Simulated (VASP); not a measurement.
# BN (F-43m) in VASP: further runs

BN is run at these levels: PBE, r2SCAN, HSE06; tasks: single point.

All numbers are computed with VASP 6.6.1; they aren't measurements. Logs are shortened: lines on timing, memory, paths and dates and some standing lists are left out, and cuts for length are marked.

**1. The cell of the first run**

It takes space group F-43m (No. 216, cubic). The conventional cell has a = 3.610 Å, b = 3.610 Å, c = 3.610 Å, α = 90.00°, β = 90.00°, γ = 90.00°. Within 2.1 Å of B (site symmetry -43m) lie 4 N at 1.56 Å. Within 2.1 Å of N (site symmetry -43m) lie 4 B at 1.56 Å.

**2. Single point, PBE**

INCAR

```
ALGO = Normal ; EDIFF = 1E-6
ENCUT = 600 ; GGA = PE
GGA_COMPAT = F ; ISIF = 2
ISMEAR = 0 ; LASPH = T
LCHARG = T ; LELF = T
LREAL = F ; LVHAR = T
LWAVE = F ; NBANDS = 11
NELM = 120 ; PREC = Accurate
SIGMA = 0.01
```

KPOINTS

```
k-points
0
Gamma
  10 10 10
```

POSCAR

```
BN
1.0
    0.0000000000      1.8048254535      1.8048254535
    1.8048254535      0.0000000000      1.8048254535
    1.8048254535      1.8048254535      0.0000000000
B N
1 1
Direct
    0.0000000000      0.0000000000      0.0000000000
    0.2500000000      0.2500000000      0.2500000000
```

Potentials or basis: VASP PAW PBE potentials, release 64 (B, N).

Started as:

```console
> cat potpaw_PBE.64/B/POTCAR potpaw_PBE.64/N/POTCAR > POTCAR
> mpirun -np 1 vasp_std > vasp.out
```

OUTCAR:

```text
EDIFF = 1E-6
   ENCUT = 600
   GGA = PE
   ISIF = 2
   ISMEAR = 0
   LASPH = T
   LREAL = F
   NELM = 120
   PREC = Accurate

 ion  position               nearest neighbor table
   1  0.000  0.000  0.000-   2 1.56   2 1.56   2 1.56   2 1.56
   2  0.250  0.250  0.250-   1 1.56   1 1.56   1 1.56   1 1.56

  LATTYP: Found a face centered cubic cell.
 ALAT       =     3.6096509070

  Lattice vectors:

 A1 = (   0.0000000000,   1.8048254535,   1.8048254535)
 A2 = (   1.8048254535,   0.0000000000,   1.8048254535)
 A3 = (   1.8048254535,   1.8048254535,   0.0000000000)

Analysis of symmetry for initial positions (statically):
=====================================================================
 Subroutine PRICEL returns:
 Original cell was already a primitive cell.

 Routine SETGRP: Setting up the symmetry group for a
 face centered cubic supercell.

 Subroutine GETGRP returns: Found 24 space group operations
 (whereof 24 operations were pure point group operations)
 out of a pool of 48 trial point group operations.

The static configuration has the point symmetry T_d .

Analysis of symmetry for dynamics (positions and initial velocities):
=====================================================================
 Subroutine PRICEL returns:
 Original cell was already a primitive cell.

 Routine SETGRP: Setting up the symmetry group for a
 face centered cubic supercell.

 Subroutine GETGRP returns: Found 24 space group operations
 (whereof 24 operations were pure point group operations)
 out of a pool of 48 trial point group operations.

The dynamic configuration has the point symmetry T_d .

 Subroutine INISYM returns: Found 24 space group operations
 (whereof 24 operations are pure point group operations),
 and found     1 'primitive' translations

----------------------------------------------------------------------------------------

                                     Primitive cell

  volume of cell :      11.7581

  direct lattice vectors                    reciprocal lattice vectors
     0.000000000  1.804825453  1.804825453    -0.277035100  0.277035100  0.277035100
     1.804825453  0.000000000  1.804825453     0.277035100 -0.277035100  0.277035100
     1.804825453  1.804825453  0.000000000     0.277035100  0.277035100 -0.277035100

  length of vectors
     2.552408634  2.552408634  2.552408634     0.479838869  0.479838869  0.479838869

  position of ions in fractional coordinates (direct lattice)
     0.000000000  0.000000000  0.000000000
     0.250000000  0.250000000  0.250000000

  ion indices of the primitive-cell ions
   primitive index   ion index
                 1           1
                 2           2

----------------------------------------------------------------------------------------

 KPOINTS: k-points

Automatic generation of k-mesh.
 Grid dimensions read from file:
 generate k-points for:   10   10   10

 Generating k-lattice:

  Cartesian coordinates                     Fractional coordinates (reciprocal lattice)
    -0.027703510  0.027703510  0.027703510     0.100000000  0.000000000  0.000000000
     0.027703510 -0.027703510  0.027703510     0.000000000  0.100000000  0.000000000
     0.027703510  0.027703510 -0.027703510     0.000000000  0.000000000  0.100000000

  Length of vectors
     0.047983887  0.047983887  0.047983887

  Shift w.r.t. Gamma in fractional coordinates (k-lattice)
     0.000000000  0.000000000  0.000000000

 Subroutine IBZKPT returns following result:
 ===========================================

 Found     47 irreducible k-points:

 Following reciprocal coordinates:
            Coordinates               Weight
  0.000000  0.000000  0.000000      1.000000
  0.100000  0.000000  0.000000      8.000000
  0.200000  0.000000  0.000000      8.000000
  0.300000  0.000000  0.000000      8.000000
  0.400000  0.000000  0.000000      8.000000
  0.500000  0.000000  0.000000      4.000000
[... 16 lines left out ...]
  0.300000  0.300000  0.000000      6.000000
  0.400000  0.300000  0.000000     24.000000
 [... further k-points ...]
   k-points           NKPTS =     47   k-points in BZ     NKDIM =     47   number of bands    NBANDS=     11
   number of dos      NEDOS =    301   number of ions     NIONS =      2
   total plane-waves  NPLWV =   8000
   dimension x,y,z NGX =    20 NGY =   20 NGZ =   20
   dimension x,y,z NGXF=    40 NGYF=   40 NGZF=   40
   ions per type =               1   1
   NGX,Y,Z   is equivalent  to a cutoff of  13.03, 13.03, 13.03 a.u.
   NGXF,Y,Z  is equivalent  to a cutoff of  26.05, 26.05, 26.05 a.u.
 SYSTEM =  unknown system
   PREC   = accura    normal or accurate (medium, high low for compatibility)
   ISTART =      0    job   : 0-new  1-cont  2-samecut
   ICHARG =      2    charge: 1-file 2-atom 10-const
   ISPIN  =      1    spin polarized calculation?
   LNONCOLLINEAR =      F non collinear calculations
   LSORBIT =      F    spin-orbit coupling
   LASPH  =      T    aspherical Exc in radial PAW
   ENCUT  =  600.0 eV  44.10 Ry    6.64 a.u.   5.10  5.10  5.10*2*pi/ulx,y,z
   NELM   =    120;   NELMIN=  2; NELMDL= -5     # of ELM steps
   EDIFF  = 0.1E-05   stopping-criterion for ELM
   LREAL  =      F    real-space projection
[... 7 lines left out ...]
   TEBEG  =    0.0;   TEEND  =   0.0 temperature during run
   PSTRESS=    0.0 pullay stress
   NELECT =       8.0000    total number of electrons
   NUPDOWN=      -1.0000    fix difference up-down
   EMIN   =  10.00;   EMAX   =-10.00  energy-range for DOS
   EFERMI =   0.00;   METHOD = LEGACY
   ISMEAR =     0;   SIGMA  =   0.01  broadening in eV -4-tet -1-fermi 0-gaus
   EFERMI_NEDOS =   21; number of points for ismear=-14 and -15
   IALGO  =     38    algorithm
   IMIX   =      4    mixing-type and parameters
     AMIX     =   0.40;   BMIX     =  1.00
     AMIX_MAG =   1.60;   BMIX_MAG =  1.00
  volume/ion in A,a.u.               =       5.88        39.67
  Fermi-wavevector in a.u.,A,eV,Ry     =   1.439880  2.720979 28.208337  2.073254
  Thomas-Fermi vector in A             =   2.558686
   LORBIT       =      0    0 simple, 1 ext, 2 COOP (PROOUT), +10 PAW based schemes
   GGA     = PE    functional components
   LHFCALC =     F    Hartree Fock is set to
   AEXX    =    0.0000 exact exchange contribution
   IVDW    =     0    specifies the selected vdW correction
   LEPSILON=     F    determine dielectric tensor
   LRPA    =     F    only Hartree local field effects (RPA)
 non-spin polarized calculation
 Gauss-broadening in eV      SIGMA  =   0.01
  energy-cutoff  :      600.00
  volume of cell :       11.76
 maximum number of plane-waves:       400
   NGX = 11   NGY = 11   NGZ = 11

 number of electron       7.9999999 magnetization

 Free energy of the ion-electron system (eV)
  ---------------------------------------------------
  ext. energy  EPLUGINS =         0.00000000
  ---------------------------------------------------
  free energy    TOTEN  =       -17.45196483 eV

  energy without entropy =      -17.45196483  energy(sigma->0) =      -17.45196483

 E-fermi :   7.6531     XC(G=0): -12.8441

 val. band max:        7.4576147368   @ k =   0.0000   0.0000   0.0000
 cond. band min:      11.9215013036   @ k =   0.5000   0.5000   0.0000
 fundamental gap:      4.4638865668
 Fermi energy:         7.6530775347

 k-point     1 :       0.0000    0.0000    0.0000
  band No.  band energies     occupation
      1     -12.8239      2.00000
      2       7.4576      2.00000
      3       7.4576      2.00000
      4       7.4576      2.00000
      5      16.2985      0.00000
      6      16.2985      0.00000
      7      16.2985      0.00000
      8      17.8798      0.00000
      9      32.2934      0.00000
     10      35.2786      0.00000
     11      35.2786      0.00000

 k-point     2 :       0.1000    0.0000    0.0000
  band No.  band energies     occupation
      1     -12.5800      2.00000
      2       6.1839      2.00000
      3       7.2023      2.00000
      4       7.2023      2.00000
      5      16.5813      0.00000
      6      16.6845      0.00000
      7      16.6845      0.00000
      8      18.6670      0.00000
      9      31.9870      0.00000
     10      32.6684      0.00000
     11      32.6684      0.00000

 k-point     3 :       0.2000    0.0000    0.0000
  band No.  band energies     occupation
      1     -11.8620      2.00000
      2       3.4598      2.00000
      3       6.6287      2.00000
      4       6.6287      2.00000
      5      16.9672      0.00000
      6      17.4828      0.00000
      7      17.4828      0.00000
      8      20.3218      0.00000
      9      31.1910      0.00000
     10      31.1910      0.00000
     11      31.2669      0.00000

 k-point     4 :       0.3000    0.0000    0.0000
  band No.  band energies     occupation
      1     -10.7270      2.00000
      2       0.4926      2.00000
      3       6.0483      2.00000
      4       6.0483      2.00000
      5      17.3200      0.00000
      6      18.0503      0.00000
      7      18.0503      0.00000
      8      21.7132      0.00000
      9      30.7852      0.00000
     10      31.4497      0.00000
     11      31.4497      0.00000

 k-point     5 :       0.4000    0.0000    0.0000
  band No.  band energies     occupation
      1      -9.3743      2.00000
      2      -2.0682      2.00000
      3       5.6488      2.00000
      4       5.6488      2.00000
      5      17.5719      0.00000
      6      18.1948      0.00000
      7      18.1948      0.00000
      8      22.5097      0.00000
      9      30.8152      0.00000
     10      33.1316      0.00000
     11      33.1316      0.00000
[... 211 lines left out ...]
 k-point    21 :      -0.3000    0.2000    0.0000
  band No.  band energies     occupation
      1      -9.1039      2.00000
      2      -0.7190      2.00000
      3       2.4656      2.00000
      4       5.3693      2.00000
      5      17.2731      0.00000
      6      19.4914      0.00000
      7      19.9592      0.00000
      8      22.3282      0.00000
      9      29.1261      0.00000
     10      29.9320      0.00000
     11      34.3134      0.00000

 k-point    22 :      -0.2000    0.2000    0.0000
  band No.  band energies     occupation
      1     -10.3517      2.00000
      2       1.2766      2.00000
      3       3.1717      2.00000
      4       6.1554      2.00000
      5      18.0526      0.00000
      6      18.4540      0.00000
      7      18.9894      0.00000
      8      21.2405      0.00000
      9      28.8029      0.00000
     10      29.8663      0.00000
     11      34.3323      0.00000

 k-point    23 :       0.3000    0.3000    0.0000
  band No.  band energies     occupation
      1     -10.0440      2.00000
      2       2.2248      2.00000
      3       3.7773      2.00000
      4       3.7773      2.00000
      5      13.6103      0.00000
      6      18.2749      0.00000
      7      22.2384      0.00000
      8      22.2384      0.00000
      9      26.2810      0.00000
     10      34.9302      0.00000
     11      39.3896      0.00000

 k-point    24 :       0.4000    0.3000    0.0000
  band No.  band energies     occupation
      1      -9.0348      2.00000
      2       0.6632      2.00000
      3       2.9265      2.00000
      4       3.3663      2.00000
      5      13.5693      0.00000
      6      18.1242      0.00000
      7      22.9937      0.00000
      8      23.0871      0.00000
      9      27.2321      0.00000
     10      34.6351      0.00000
     11      39.3210      0.00000

 [... further k-points ...]

------------------------ aborting loop because EDIFF is reached ----------------------------------------

  FORCE on cell =-STRESS in cart. coord.  units (eV):
  Direction    XX          YY          ZZ          XY          YZ          ZX
  --------------------------------------------------------------------------------------
  -------------------------------------------------------------------------------------
  Total        0.3482327      0.3482327      0.3482327      0.0000000      0.0000000     -0.0000000
  in kB       47.4509040     47.4509040     47.4509040      0.0000000      0.0000000     -0.0000000
  external PRESSURE =      47.4509040 kB  Pullay stress =       0.0000000 kB

 VOLUME and BASIS-vectors are now :
 -----------------------------------------------------------------------------
  energy-cutoff  :      600.00
  volume of cell :       11.76
      direct lattice vectors                 reciprocal lattice vectors
     0.000000000  1.804825453  1.804825453    -0.277035100  0.277035100  0.277035100
     1.804825453  0.000000000  1.804825453     0.277035100 -0.277035100  0.277035100
     1.804825453  1.804825453  0.000000000     0.277035100  0.277035100 -0.277035100

 POSITION                                       TOTAL-FORCE (eV/Angst)
 -----------------------------------------------------------------------------------
      0.00000      0.00000      0.00000         0.000000     -0.000000      0.000000
      0.90241      0.90241      0.90241        -0.000000      0.000000     -0.000000
 -----------------------------------------------------------------------------------
    total drift:                                0.000000      0.000000      0.000000

  FREE ENERGIE OF THE ION-ELECTRON SYSTEM (eV)
  ---------------------------------------------------
  free  energy   TOTEN  =       -17.4519648315 eV

  energy  without entropy=      -17.4519648315  energy(sigma->0) =      -17.45196483
```

It took 5.6 s on 1 thread of Intel Xeon 8481C, shared host; peak memory 0.12 GiB.

Results:

```yaml
Free_energy: -17.4520 eV
Pressure: 4.7 GPa
Band_gap_on_the_k_mesh: 4.46 eV (least direct gap 8.84 eV)
```

Caveat: the cell stands under pressure.

**3. Single point, PBE**

INCAR

```
SYSTEM = BN
PREC = Accurate
ENCUT = 600
EDIFF = 1E-6
ISMEAR = 0
SIGMA = 0.01
LREAL = .False.
LASPH = .True.
NELM = 120
ALGO = Normal
ISIF = 2
LWAVE = .False.
LCHARG = .False.
GGA = PE
NBANDS = 11
GGA_COMPAT = .False.
```

KPOINTS

```
Automatic mesh
0
Gamma
  10 10 10
  0 0 0
```

POSCAR is that of step 2.

Potentials or basis: VASP PAW PBE potentials, release 64 (B, N).

Started as:

```console
> cat potpaw_PBE.64/B/POTCAR potpaw_PBE.64/N/POTCAR > POTCAR
> mpirun -np 1 vasp_std > vasp.out
```

It took 5.6 s on 1 thread of Intel Xeon 8481C, shared host; peak memory 0.12 GiB.

Results (log left out):

- Free energy: -17.4520 eV
- Pressure: 4.7 GPa
- Band gap on the k mesh: 4.46 eV (least direct gap 8.84 eV)

Levels at points of the mesh, in eV from the valence-band top:
```
           k point  band 1  band 2  band 3  band 4  band 5  band 6  band 7  band 8  band 9
(0.00, 0.00, 0.00)  -20.28    0.00    0.00    0.00    8.84    8.84    8.84   10.42   24.84
(0.50, 0.00, 0.00)  -16.04  -10.73   -1.95   -1.95   10.20   10.73   10.73   15.30   23.52
(0.50, 0.50, 0.00)  -14.67   -8.94   -4.93   -4.93    4.46    9.26   17.99   17.99   20.86
```

Caveat: the cell stands under pressure.

**4. Single point, r2SCAN**

POSCAR is that of step 3.

INCAR.step1

```
PREC     = Accurate       # precision mode
ENCUT    = 660            # plane-wave cutoff, eV
ISMEAR   = 0              # smearing method
SIGMA    = 0.01           # smearing width, eV
LREAL    = False          # projectors in reciprocal space
LASPH    = True           # aspherical terms in the spheres
NELM     = 120            # most SCF steps
NBANDS   = 11             # bands
GGA      = PE             # functional
ALGO     = Normal         # electronic algorithm
EDIFF    = 1E-5           # SCF threshold, eV
LWAVE    = True           # write WAVECAR
LCHARG   = False          # write CHGCAR
GGA_COMPAT= False
```

INCAR.step2

```
PREC     = Accurate       # precision mode
ENCUT    = 660            # plane-wave cutoff, eV
EDIFF    = 1E-6           # SCF threshold, eV
ISMEAR   = 0              # smearing method
SIGMA    = 0.01           # smearing width, eV
LREAL    = False          # projectors in reciprocal space
LASPH    = True           # aspherical terms in the spheres
NELM     = 120            # most SCF steps
ALGO     = Normal         # electronic algorithm
ISIF     = 2              # what is computed and relaxed
LWAVE    = False          # write WAVECAR
LCHARG   = False          # write CHGCAR
METAGGA  = R2SCAN         # meta-GGA
LMIXTAU  = True         
NBANDS   = 11             # bands
ISTART   = 1            
GGA_COMPAT= False
```

KPOINTS

```
Automatic mesh
0
Gamma
  10 10 10
```

Started as:

```console
> cat potpaw_PBE.64/B/POTCAR potpaw_PBE.64/N/POTCAR > POTCAR
> cp INCAR.step1 INCAR
> mpirun -np 1 vasp_std > vasp.out
> cp INCAR.step2 INCAR
> mpirun -np 1 vasp_std > vasp.out
```

Run time: 23 s. Hardware: 1 thread of Intel Xeon 8481C, shared host; peak memory 0.14 GiB.

Results (log left out):

```
Free energy            : -19.1748 eV
Pressure               : 1.2 GPa
Band gap on the k mesh : 4.98 eV (least direct gap 9.55 eV)
```

Levels at points of the mesh, in eV from the valence-band top:
```csv
k point,band 1,band 2,band 3,band 4,band 5,band 6,band 7,band 8
"(0.00, 0.00, 0.00)",-21.34,0.00,0.00,0.00,9.55,9.55,9.55,11.14
"(0.50, 0.00, 0.00)",-17.03,-11.12,-2.02,-2.02,10.85,11.49,11.49,16.45
"(0.50, 0.50, 0.00)",-15.60,-9.35,-5.12,-5.12,4.98,9.84,19.33,19.33
```

Caveat: the PAW data sets were made with another functional, which shifts forces and pressure a little.

(Continued in part 2 of 2.)
